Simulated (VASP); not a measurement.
The system is Nb.

```
CELL_PARAMETERS angstrom
-1.65764 1.65764 1.65764
1.65764 -1.65764 1.65764
1.65764 1.65764 -1.65764
ATOMIC_POSITIONS crystal
Nb 0.00000 0.00000 0.00000
```

Base run:

| Item | Value |
| --- | --- |
| Program | VASP 6.6.1 |
| Functional | PBE |
| Potentials or basis | VASP PAW PBE potentials, release 64 (Nb_sv) |
| Cutoff | 500 eV |
| k mesh | 8 × 8 × 8 |
| Occupations | gaussian, width 0.05 eV |
| Spin | no spin polarisation |

Its results: band gap on the k mesh zero (an odd number of electrons rules out a gap without spin polarisation); pressure -0.7 GPa.

Task: The run is repeated on the same cell with these changes: functional from PBE to r2SCAN; cutoff from 500 eV to 550 eV; k mesh from 8 × 8 × 8 to 18 × 18 × 18. What comes out?

Result: Band gap on the k mesh zero (an odd number of electrons rules out a gap without spin polarisation); pressure -1.8 GPa.

Several settings changed at once.

Caveats: the PAW data sets were made with another functional, which shifts forces and pressure a little (at least some runs).

Wall-clock times: PBE single point, 6.6 s; r2SCAN single point, 95 s. They ran on one MPI rank of Intel Xeon 8481C. Launch command: `mpirun -np 1 vasp_std > vasp.out`. Each time covers all that its run computed. The hosts were shared with other jobs, which can slow a run.
